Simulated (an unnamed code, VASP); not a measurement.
**InP in VASP and in the unnamed code**

File POSCAR:

```
InP
1.0
    0.0000000000      3.0128633875      2.8871300864
    3.0128633875      0.0000000000      2.8871300864
    3.0128633875      3.0128633875      0.0000000000
In P
1 1
Direct
    0.0000000000      0.0000000000      0.0000000000
    0.2500000000      0.2500000000      0.2500000000
```

File INCAR.step1:

```
PREC     = Accurate       # precision mode
ENCUT    = 520            # plane-wave cutoff, eV
ISMEAR   = -1             # smearing method
SIGMA    = 0.02           # smearing width, eV
LREAL    = False          # projectors in reciprocal space
LASPH    = True           # aspherical terms in the spheres
NELM     = 150            # most SCF steps
MAGMOM   = 0 0 0 0 0 0    # initial moments
LSORBIT  = True           # spin-orbit coupling
GGA_COMPAT= False        
NBANDS   = 30             # bands
GGA      = PE             # functional
ALGO     = Normal         # electronic algorithm
EDIFF    = 1E-4           # SCF threshold, eV
LWAVE    = True           # write WAVECAR
LCHARG   = False          # write CHGCAR
```

Contents of INCAR.step2:

```
PREC     = Accurate       # precision mode
ENCUT    = 520            # plane-wave cutoff, eV
EDIFF    = 1E-6           # SCF threshold, eV
ISMEAR   = -1             # smearing method
SIGMA    = 0.02           # smearing width, eV
LREAL    = False          # projectors in reciprocal space
LASPH    = True           # aspherical terms in the spheres
NELM     = 150            # most SCF steps
ALGO     = Normal         # electronic algorithm
ISIF     = 2              # what is computed and relaxed
LWAVE    = False          # write WAVECAR
LCHARG   = False          # write CHGCAR
MAGMOM   = 0 0 0 0 0 0    # initial moments
LORBIT   = 11             # projections on sites
LSORBIT  = True           # spin-orbit coupling
GGA_COMPAT= False        
LORBMOM  = True         
METAGGA  = R2SCAN         # meta-GGA
LMIXTAU  = True         
NBANDS   = 30             # bands
ISTART   = 1
```

File KPOINTS:

```
regular mesh
0
Gamma
  8 8 8
```

Input for the unnamed code:

```yaml
crystal:
  lattice:
    - [0.0, 3.0128633875, 2.8871300864]
    - [3.0128633875, 0.0, 2.8871300864]
    - [3.0128633875, 3.0128633875, 0.0]
  atoms:
    - { symbol: In, position: [0.0, 0.0, 0.0] }
    - { symbol: P, position: [0.25, 0.25, 0.25] }
kpoints:
  mp_grid: { grid: [8, 8, 8] }
  band_path:
    path:
      - [0.0, 0.0, 0.0]
      - [-0.5, -0.5, 0.0]
      - [-0.375, -0.375, 0.25]
      - [-0.375, 0.0, 0.375]
      - [0.0, 0.0, 0.5]
      - [-0.5, -0.25, 0.25]
    npoints: 1
hamiltonian:
  xc: r2scan
scf:
  occupations: { method: fermi_dirac, width: 0.02 }
  n_extra_bands: 8
magnetization:
  noncollinear: true
  spin_orbit: true
output:
  forces: true
  stress: true
  eigenvalues: true
```

Change from the starting cell: epitaxial_xy strain +2.0%.

Alike in both runs: task single point; functional r2SCAN; k mesh 8 × 8 × 8; occupations fermi-dirac, width 0.02 eV; non-collinear spin, spin-orbit coupling.

|  | VASP | unnamed code |
| --- | --- | --- |
| version | VASP 6.6.1 | unnamed code |
| potentials or method | VASP PAW PBE potentials, release 64 (In_d, P) | plane waves, PAW |
| plane-wave cutoff (eV) | 520 | 500 |
| valence electrons in the cell | 18 | 18 |

|  | VASP | unnamed code | unnamed code less VASP |
| --- | --- | --- | --- |
| pressure (GPa) | -1.4 | -1.2 | +0.13 |
| traceless stress, the component that is largest in VASP (GPa) | 1.19 | 1.18 | -0.007 |

VASP's potentials were made for PBE, not for r2SCAN. The functional is the same, so the differences come from potentials, cutoffs and numerics.

Run times:

- unnamed code: 17 s of wall time on 1 NVIDIA H100 GPU, with 2 threads of an AMD EPYC 7R13 (Zen 3).

Each time is that of a single run on a shared host, so it is rough. A time includes anything else that the run computed. The unnamed code was a development build. These times show the scale of the cost.
